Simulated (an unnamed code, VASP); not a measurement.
# Two plane-wave programs on HfNbF3

INCAR

```
SYSTEM = HfNbF3
PREC = Accurate ; ENCUT = 520
EDIFF = 1E-6 ; ISMEAR = 0
SIGMA = 0.1 ; LREAL = .False.
LASPH = .True. ; NELM = 150
ALGO = Normal ; ISIF = 2
LWAVE = .False. ; LCHARG = .False.
ISPIN = 2 ; MAGMOM = 0.03 2.85 0.1 0.1 0.1
LORBIT = 11 ; LMAXMIX = 4
GGA = PE ; NBANDS = 34
```

KPOINTS

```
regular mesh
0
Gamma
  4 4 4
  0 0 0
```

POSCAR

```
HfNbF3
1.0
    4.0492098700      0.0000000000      0.0000000000
    0.0000000000      2.8845968300      2.8880250300
    0.0000000000     -2.8845968300      2.8880250300
Hf Nb F
1 1 3
Direct
    0.5000000000      0.4690000100      0.4690000100
    0.0000000000      0.0000000000      0.0000000000
    0.5000000000      0.4819999900      0.9620000100
    0.5000000000      0.9620000100      0.4819999900
    0.0000000000      0.4799999900      0.4799999900
```

Input for the unnamed code:

```yaml
crystal:
  lattice:
    - [4.04920987, 0.0, 0.0]
    - [0.0, 2.88459683, 2.88802503]
    - [0.0, -2.88459683, 2.88802503]
  atoms:
    - { symbol: Hf, position: [0.5, 0.46900001, 0.46900001] }
    - { symbol: Nb, position: [0.0, 0.0, 0.0] }
    - { symbol: F, position: [0.5, 0.48199999, 0.96200001] }
    - { symbol: F, position: [0.5, 0.96200001, 0.48199999] }
    - { symbol: F, position: [0.0, 0.47999999, 0.47999999] }
basis:
  ecutwfc: 420
kpoints:
  mp_grid: { grid: [4, 4, 4] }
hamiltonian:
  xc: pbe
scf:
  occupations: { method: gaussian, width: 0.1 }
  lower_state_search: "off"
output:
  forces: true
  stress: true
  eigenvalues: true
  populations: true
magnetization:
  spin_polarized: true
```

Change from the starting cell: species swapped into the ZrPbO3 type (Amm2, No. 38).

Alike in both runs: task single point; functional PBE; k mesh 4 × 4 × 4; occupations gaussian, width 0.1 eV; collinear spin.

|  | VASP | unnamed code |
| --- | --- | --- |
| version | VASP 6.6.1 | unnamed code |
| potentials or method | VASP PAW PBE potentials, release 64 (Hf_pv, Nb_sv, F) | scalar-relativistic, plane waves, PAW |
| plane-wave cutoff (eV) | 520 | 420 |
| valence electrons in the cell | 44 | 60 |

|  | VASP | unnamed code | unnamed code less VASP |
| --- | --- | --- | --- |
| gap on the k mesh at the Fermi level (eV) | none | none | - |
| pressure (GPa) | 23.0 | 25.2 | +2.20 |
| traceless stress, the component that is largest in VASP (GPa) | 0.61 | 0.64 | +0.032 |
| rms of the force components (eV/Å) | 0.352 | 0.366 | +0.0136 |
| net moment per atom (μB) | 0.88 | 0.88 | +0.002 |
| size of the moment on the site where the two differ most (μB) | 2.74 | 2.59 | -0.151 |

Site moments also hang on the region over which each program counts them. Atom by atom the forces differ by 0.014 eV/Å (rms over components). A gap of «none» marks a metal or a gap that the smearing closes. VASP's potentials hold 44 valence electrons a cell and the unnamed code's 60, so a difference there can come from the potentials and not from the codes. The unnamed code's warnings: no starting moments.

The k mesh is coarse, so the values compare programs but aren't converged. Neither program's run includes spin-orbit coupling.

How long it took:

- unnamed code: 31 s of wall time on 1 thread of an Intel Xeon at 2.5 GHz (Skylake/Cascade Lake), started by `dft run input.yaml --threads 1 --pin off --max-ram 2560MiB --backend cpu --events-out ev --progress --plain --runs-dir out`.

Each run was timed once on a host shared with other jobs, which can slow it. A run may also have computed things that aren't shown. The unnamed code was a development build.
